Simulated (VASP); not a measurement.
# Si16C (a cell with a defect) in VASP: molecular dynamics with PBE

Aim: the molecular dynamics of Si16C (a cell with a defect) with PBE.

Program: VASP 6.6.1. These are calculated values, not measurements. Logs are shortened: lines on timing, memory, paths and dates and some standing lists are left out, and cuts for length are marked.

## 1. The cell of the first run

The cell holds a defect, 17 atoms: a = 7.679 Å, b = 7.679 Å, c = 7.679 Å, α = 60.00°, β = 60.00°, γ = 60.00°.

## 2. Molecular dynamics, PBE, collinear spin, zero start

INCAR reads:

```
SYSTEM = Si16C
PREC = Accurate ; ENCUT = 520
EDIFF = 1E-5 ; ISMEAR = -1
SIGMA = 0.05 ; LREAL = Auto
LASPH = .True. ; NELM = 150
ALGO = Normal ; ISIF = 2
LWAVE = .False. ; LCHARG = .False.
ISPIN = 2 ; MAGMOM = 0 0 0 0 0 0 0 0 0 0 0 0 0 0 0 0 0
LORBIT = 11 ; GGA = PE
NBANDS = 52 ; IBRION = 0
NSW = 40 ; POTIM = 1.0
TEBEG = 1200.0 ; TEEND = 1200.0
ISYM = 0 ; NELMIN = 4
RANDOM_SEED = 576577 0 0 ; MDALGO = 1
ANDERSEN_PROB = 0.0 ; KPAR = 2
NCORE = 2
```

KPOINTS reads:

```
Automatic mesh
0
Gamma
  2 2 2
  0 0 0
```

POSCAR reads:

```
Si16C
1.0
    0.0000000000      5.4300000000      5.4300000000
    5.4300000000      0.0000000000      5.4300000000
    5.4300000000      5.4300000000      0.0000000000
Si C
16 1
Direct
    0.0222515200      0.0208061500     -0.0275530900
    0.1385609800      0.1379248100      0.1128108100
    0.0219210700      0.0206714900      0.4868173400
    0.1532942800      0.1523917700      0.5978351300
    0.0180854600      0.5113299000     -0.0103601500
    0.1331463800      0.6475387200      0.1116895200
   -0.0028502700      0.5459291000      0.4795047100
    0.1274018500      0.6472044200      0.6161110500
    0.5119455100      0.0150095000     -0.0091051000
    0.6489512300      0.1323797400      0.1098535800
    0.5473739000     -0.0010143600      0.4778726800
    0.6483379700      0.1268408600      0.6172338500
    0.4976017500      0.4968159200      0.0319807600
    0.6451271600      0.6420589600      0.1085240200
    0.4895700400      0.4888038500      0.4748264500
    0.5568653100      0.5582715500      0.6874402600
    0.7192489500      0.7202614100      0.5134164800
```

Potentials or basis: VASP PAW PBE potentials, release 64 (Si, C).

Run with:

```sh
$ cat potpaw_PBE.64/Si/POTCAR potpaw_PBE.64/C/POTCAR > POTCAR
$ mpirun -np 4 vasp_std > vasp.out
```

OUTCAR:

```text
SYSTEM = Si16C
   PREC = Accurate
   ENCUT = 520
   EDIFF = 1E-5
   ISMEAR = -1
   LREAL = Auto
   LASPH = .True.
   NELM = 150
   ISIF = 2
   ISPIN = 2
   LORBIT = 11
   GGA = PE
   IBRION = 0
   NSW = 40
   POTIM = 1.0
   TEBEG = 1200.0
   ISYM = 0
   NELMIN = 4

 ion  position               nearest neighbor table
   1  0.022  0.021  0.972-  10 2.34   6 2.34   2 2.35   4 2.35
   2  0.139  0.138  0.113-   9 2.34   5 2.34   1 2.35   3 2.35
   3  0.022  0.021  0.487-   8 2.35  12 2.35   2 2.35   4 2.35
   4  0.153  0.152  0.598-   3 2.35   1 2.35   7 2.47  11 2.48
   5  0.018  0.511  0.990-  14 2.34   2 2.34   6 2.34   8 2.34
   6  0.133  0.648  0.112-  13 2.30   7 2.31   5 2.34   1 2.34
   7  0.997  0.546  0.480-  17 1.83   6 2.31   8 2.31   4 2.47  16 2.90
   8  0.127  0.647  0.616-  15 2.30   7 2.31   5 2.34   3 2.35
   9  0.512  0.015  0.991-  14 2.34   2 2.34  10 2.34  12 2.34
  10  0.649  0.132  0.110-  13 2.30  11 2.31   9 2.34   1 2.34
  11  0.547  0.999  0.478-  17 1.83  10 2.31  12 2.31   4 2.48  16 2.91
  12  0.648  0.127  0.617-  15 2.31  11 2.31   9 2.34   3 2.35
  13  0.498  0.497  0.032-  16 2.28   6 2.30  10 2.30  14 2.34
  14  0.645  0.642  0.109-  13 2.34  15 2.34   5 2.34   9 2.34
  15  0.490  0.489  0.475-  16 2.28   8 2.30  12 2.31  14 2.34
  16  0.557  0.558  0.687-  17 1.76  13 2.28  15 2.28   7 2.90  11 2.91
  17  0.719  0.720  0.513-  16 1.76  11 1.83   7 1.83

IMPORTANT INFORMATION: All symmetrisations will be switched off!
NOSYMM: (Re-)initialisation of all symmetry stuff for point group C_1.

----------------------------------------------------------------------------------------

                                     Primitive cell

  volume of cell :     320.2060

  direct lattice vectors                    reciprocal lattice vectors
     0.000000000  5.430000000  5.430000000    -0.092081031  0.092081031  0.092081031
     5.430000000  0.000000000  5.430000000     0.092081031 -0.092081031  0.092081031
     5.430000000  5.430000000  0.000000000     0.092081031  0.092081031 -0.092081031

  length of vectors
     7.679179644  7.679179644  7.679179644     0.159489025  0.159489025  0.159489025

  position of ions in fractional coordinates (direct lattice)
     0.022251520  0.020806150  0.972446910
     0.138560980  0.137924810  0.112810810
     0.021921070  0.020671490  0.486817340
     0.153294280  0.152391770  0.597835130
     0.018085460  0.511329900  0.989639850
     0.133146380  0.647538720  0.111689520
[... 9 lines left out ...]
     0.556865310  0.558271550  0.687440260
     0.719248950  0.720261410  0.513416480

  ion indices of the primitive-cell ions
   primitive index   ion index
                 1           1
                 2           2
                 3           3
                 4           4
                 5           5
                 6           6
[... 9 lines left out ...]
                16          16
                17          17

----------------------------------------------------------------------------------------

 KPOINTS: Automatic mesh

Automatic generation of k-mesh.
 Grid dimensions read from file:
 generate k-points for:    2    2    2

 Generating k-lattice:

  Cartesian coordinates                     Fractional coordinates (reciprocal lattice)
    -0.046040516  0.046040516  0.046040516     0.500000000  0.000000000  0.000000000
     0.046040516 -0.046040516  0.046040516     0.000000000  0.500000000  0.000000000
     0.046040516  0.046040516 -0.046040516     0.000000000  0.000000000  0.500000000

  Length of vectors
     0.079744512  0.079744512  0.079744512

  Shift w.r.t. Gamma in fractional coordinates (k-lattice)
     0.000000000  0.000000000  0.000000000

 Subroutine IBZKPT returns following result:
 ===========================================

 Found      8 irreducible k-points:

 Following reciprocal coordinates:
            Coordinates               Weight
  0.000000  0.000000  0.000000      1.000000
  0.500000  0.000000  0.000000      1.000000
  0.000000  0.500000  0.000000      1.000000
  0.000000  0.000000  0.500000      1.000000
  0.500000  0.500000  0.500000      1.000000
  0.500000  0.500000  0.000000      1.000000
  0.000000  0.500000  0.500000      1.000000
  0.500000  0.000000  0.500000      1.000000
   k-points           NKPTS =      8   k-points in BZ     NKDIM =      8   number of bands    NBANDS=     52
   number of dos      NEDOS =    301   number of ions     NIONS =     17
   total plane-waves  NPLWV = 216000
   dimension x,y,z NGX =    60 NGY =   60 NGZ =   60
   dimension x,y,z NGXF=   120 NGYF=  120 NGZF=  120
   ions per type =              16   1
   NGX,Y,Z   is equivalent  to a cutoff of  12.99, 12.99, 12.99 a.u.
   NGXF,Y,Z  is equivalent  to a cutoff of  25.98, 25.98, 25.98 a.u.
 SYSTEM =  Si16C
   PREC   = accura    normal or accurate (medium, high low for compatibility)
   ISTART =      0    job   : 0-new  1-cont  2-samecut
   ICHARG =      2    charge: 1-file 2-atom 10-const
   ISPIN  =      2    spin polarized calculation?
   LNONCOLLINEAR =      F non collinear calculations
   LSORBIT =      F    spin-orbit coupling
   LASPH  =      T    aspherical Exc in radial PAW
   ENCUT  =  520.0 eV  38.22 Ry    6.18 a.u.  14.28 14.28 14.28*2*pi/ulx,y,z
   NELM   =    150;   NELMIN=  4; NELMDL= -5     # of ELM steps
   EDIFF  = 0.1E-04   stopping-criterion for ELM
   LREAL  =      T    real-space projection
   EDIFFG = 0.1E-03   stopping-criterion for IOM
   NSW    =     40    number of steps for IOM
   IBRION =      0    ionic relax: 0-MD 1-quasi-New 2-CG
   NFREE  =      0    steps in history (QN), initial steepest desc. (CG)
   ISIF   =      2    stress and relaxation
   ISYM   =      0    0-nonsym 1-usesym 2-fastsym
   POTIM  = 1.0000    time-step for ionic-motion
   TEBEG  = 1200.0;   TEEND  =1200.0 temperature during run
   PSTRESS=    0.0 pullay stress
   NELECT =      68.0000    total number of electrons
   NUPDOWN=      -1.0000    fix difference up-down
   EMIN   =  10.00;   EMAX   =-10.00  energy-range for DOS
   EFERMI =   0.00;   METHOD = LEGACY
   ISMEAR =    -1;   SIGMA  =   0.05  broadening in eV -4-tet -1-fermi 0-gaus
   EFERMI_NEDOS =   21; number of points for ismear=-14 and -15
   IALGO  =     38    algorithm
   IMIX   =      4    mixing-type and parameters
     AMIX     =   0.40;   BMIX     =  1.00
     AMIX_MAG =   1.60;   BMIX_MAG =  1.00
  volume/ion in A,a.u.               =      18.84       127.11
  Fermi-wavevector in a.u.,A,eV,Ry     =   0.976715  1.845724 12.979587  0.953973
  Thomas-Fermi vector in A             =   2.107356
   LORBIT       =     11    0 simple, 1 ext, 2 COOP (PROOUT), +10 PAW based schemes
   GGA     = PE    functional components
   LHFCALC =     F    Hartree Fock is set to
   AEXX    =    0.0000 exact exchange contribution
   IVDW    =     0    specifies the selected vdW correction
   LEPSILON=     F    determine dielectric tensor
   LRPA    =     F    only Hartree local field effects (RPA)
 molecular dynamics for ions
 spin polarized calculation
  energy-cutoff  :      520.00
  volume of cell :      320.21
 maximum number of plane-waves:      8646
 NGX is ok and might be reduce to    60

--------------------------------------- Ionic step        1  -------------------------------------------

 number of electron      68.0000000 magnetization       0.0002810

 number of electron      68.0000000 magnetization      -0.0001863

 Free energy of the ion-electron system (eV)
  ---------------------------------------------------
  ext. energy  EPLUGINS =         0.00000000
  ---------------------------------------------------
  free energy    TOTEN  =       -91.12719220 eV

  energy without entropy =      -91.09816136  energy(sigma->0) =      -91.11267678

------------------------ aborting loop because EDIFF is reached ----------------------------------------

  FORCE on cell =-STRESS in cart. coord.  units (eV):
  Direction    XX          YY          ZZ          XY          YZ          ZX
  --------------------------------------------------------------------------------------
  -------------------------------------------------------------------------------------
  Total        6.5840219      6.5814441     13.8057948      2.6114089      0.1457064      0.1370954
  in kB       32.9436994     32.9308008     69.0784384     13.0664007      0.7290539      0.6859680
  external PRESSURE =      44.9843129 kB  Pullay stress =       0.0000000 kB
[... 162 lines left out ...]
  ENERGY OF THE ELECTRON-ION-THERMOSTAT SYSTEM (eV)
  ---------------------------------------------------
% ion-electron   TOTEN  =       -91.091097  see above
  kinetic energy EKIN   =         2.445813
  kin. lattice  EKIN_LAT=         0.000000  (temperature 1182.60 K)
  nose potential ES     =         0.000000
  nose kinetic   EPS    =         0.000000
  ---------------------------------------------------
  total energy   ETOTAL =       -88.645284 eV

[... ionic steps 4 to 37 ...]

--------------------------------------- Ionic step       38  -------------------------------------------

 number of electron      68.0000000 magnetization       0.0000013

 number of electron      68.0000000 magnetization      -0.0000001
[... 121 lines left out ...]
--------------------------------------- Ionic step       40  -------------------------------------------

 number of electron      68.0000000 magnetization      -0.0000094

 Free energy of the ion-electron system (eV)
  ---------------------------------------------------
  ext. energy  EPLUGINS =         0.00000000
  ---------------------------------------------------
  free energy    TOTEN  =       -90.31201221 eV

  energy without entropy =      -90.27588793  energy(sigma->0) =      -90.29395007

 E-fermi :   6.4728     XC(G=0):  -9.5946

 val. band max:        6.4232840743   @ k =   0.0000   0.0000   0.5000
 cond. band min:       6.5392598206   @ k =   0.5000   0.0000   0.0000
 fundamental gap:      0.1159757463
 Fermi energy:         6.4727778303

 spin component 1

 k-point     1 :       0.0000    0.0000    0.0000
  band No.  band energies     occupation
      1      -6.8225      1.00000
      2      -5.3201      1.00000
      3      -3.8383      1.00000
      4      -3.7554      1.00000
      5      -3.5964      1.00000
      6      -3.0367      1.00000
[... 381 lines left out ...]
     45       9.9688      0.00000
     46      10.2949      0.00000
 Fermi energy:         6.4727778303

 spin component 2

 k-point     1 :       0.0000    0.0000    0.0000
  band No.  band energies     occupation
      1      -6.8225      1.00000
      2      -5.3201      1.00000
      3      -3.8383      1.00000
      4      -3.7554      1.00000
      5      -3.5964      1.00000
      6      -3.0367      1.00000
[... 381 lines left out ...]
     45       9.9688      0.00000
     46      10.2949      0.00000
 [bands above 46 left out]

------------------------ aborting loop because EDIFF is reached ----------------------------------------

  FORCE on cell =-STRESS in cart. coord.  units (eV):
  Direction    XX          YY          ZZ          XY          YZ          ZX
  --------------------------------------------------------------------------------------
  -------------------------------------------------------------------------------------
  Total        3.8896984      3.2238093      8.1627564      0.2846756     -1.0262035     -2.2546560
  in kB       19.4624286     16.1305969     40.8430282      1.4243982     -5.1346944    -11.2813583
  external PRESSURE =      25.4786846 kB  Pullay stress =       0.0000000 kB
[... 38 lines left out ...]
  ENERGY OF THE ELECTRON-ION-THERMOSTAT SYSTEM (eV)
  ---------------------------------------------------
% ion-electron   TOTEN  =       -90.312012  see above
  kinetic energy EKIN   =         1.667779
  kin. lattice  EKIN_LAT=         0.000000  (temperature  806.40 K)
  nose potential ES     =         0.000000
  nose kinetic   EPS    =         0.000000
  ---------------------------------------------------
  total energy   ETOTAL =       -88.644233 eV

 total charge

# of ion       s       p       d       tot
------------------------------------------
    1        0.742   0.944   0.000   1.686
    2        0.745   0.951   0.000   1.696
    3        0.746   0.924   0.000   1.670
    4        0.750   0.890   0.000   1.639
    5        0.746   0.941   0.000   1.687
    6        0.757   0.919   0.000   1.676
[... 9 lines left out ...]
   16        0.801   0.883   0.000   1.683
   17        0.884   1.588   0.000   2.472
--------------------------------------------------
tot         12.963  16.372   0.000  29.335

 magnetization (x)

# of ion       s       p       d       tot
------------------------------------------
    1       -0.000   0.000   0.000   0.000
    2       -0.000  -0.000   0.000  -0.000
    3       -0.000   0.000   0.000   0.000
    4        0.000   0.000   0.000   0.000
    5       -0.000  -0.000   0.000  -0.000
    6       -0.000  -0.000   0.000  -0.000
[... 9 lines left out ...]
   16       -0.000  -0.000   0.000  -0.000
   17        0.000   0.000   0.000   0.000
--------------------------------------------------
tot         -0.000  -0.000   0.000  -0.000
```

Run time: 37 min. Hardware: 4 MPI ranks of Oxide Virtual Turin-like, shared host; peak memory 0.58 GiB.

What came out:

```yaml
Valence_electrons_inside_the_program's_atomic_spheres: Si 1.69, 1.70, 1.67, 1.64, 1.68, 1.66 (each value once); C 2.47
```

The path:
| step | potential energy change (eV) | largest force (eV/Å) | pressure (GPa) | volume (Å³) | temperature (K) |
| --- | --- | --- | --- | --- | --- |
| 1 | 0.0000 | 0.0392 | 4.50 | 320.21 | 1200 |
| 2 | 0.0092 | 0.2667 | 4.45 | 320.21 | 1196 |
| 3 | 0.0361 | 0.5306 | 4.42 | 320.21 | 1183 |
| 4 | 0.0795 | 0.7867 | 4.40 | 320.21 | 1162 |
| 5 | 0.1377 | 1.0359 | 4.38 | 320.21 | 1134 |
| 6 | 0.2086 | 1.2759 | 4.38 | 320.21 | 1099 |
| 7 | 0.2898 | 1.5006 | 4.38 | 320.21 | 1060 |
| 8 | 0.3788 | 1.7125 | 4.38 | 320.21 | 1017 |
| 9 | 0.4728 | 1.9081 | 4.38 | 320.21 | 972 |
| 10 | 0.5693 | 2.0865 | 4.37 | 320.21 | 925 |
| 11 | 0.6658 | 2.2448 | 4.37 | 320.21 | 879 |
| 12 | 0.7601 | 2.3828 | 4.36 | 320.21 | 833 |
| 13 | 0.8502 | 2.5003 | 4.34 | 320.21 | 790 |
| 14 | 0.9343 | 2.5945 | 4.31 | 320.21 | 749 |
| 15 | 1.0111 | 2.6660 | 4.27 | 320.21 | 712 |
| 16 | 1.0794 | 2.7152 | 4.23 | 320.21 | 679 |
| 17 | 1.1384 | 2.7399 | 4.17 | 320.21 | 650 |
| 18 | 1.1875 | 2.7414 | 4.11 | 320.21 | 627 |
| 19 | 1.2265 | 2.7202 | 4.04 | 320.21 | 608 |
| 20 | 1.2553 | 2.6792 | 3.96 | 320.21 | 594 |
| 21 | 1.2741 | 2.6174 | 3.88 | 320.21 | 585 |
| 22 | 1.2832 | 2.5355 | 3.79 | 320.21 | 580 |
| 23 | 1.2832 | 2.4383 | 3.69 | 320.21 | 580 |
| 24 | 1.2748 | 2.3250 | 3.60 | 320.21 | 585 |
| 25 | 1.2588 | 2.1992 | 3.50 | 320.21 | 592 |
| 26 | 1.2362 | 2.0616 | 3.40 | 320.21 | 603 |
| 27 | 1.2078 | 1.9317 | 3.30 | 320.21 | 617 |
| 28 | 1.1749 | 1.8751 | 3.21 | 320.21 | 633 |
| 29 | 1.1384 | 1.8132 | 3.12 | 320.21 | 650 |
| 30 | 1.0994 | 1.7497 | 3.03 | 320.21 | 669 |
| 31 | 1.0592 | 1.6840 | 2.95 | 320.21 | 689 |
| 32 | 1.0189 | 1.6156 | 2.87 | 320.21 | 708 |
| 33 | 0.9794 | 1.5453 | 2.80 | 320.21 | 727 |
| 34 | 0.9420 | 1.4727 | 2.74 | 320.21 | 745 |
| 35 | 0.9077 | 1.3972 | 2.69 | 320.21 | 762 |
| 36 | 0.8775 | 1.3175 | 2.64 | 320.21 | 776 |
| 37 | 0.8524 | 1.2366 | 2.60 | 320.21 | 788 |
| 38 | 0.8332 | 1.2464 | 2.58 | 320.21 | 798 |
| 39 | 0.8206 | 1.2696 | 2.56 | 320.21 | 804 |
| 40 | 0.8152 | 1.2919 | 2.55 | 320.21 | 806 |

Caveat: the k points lie up to 0.50 Å⁻¹ apart.
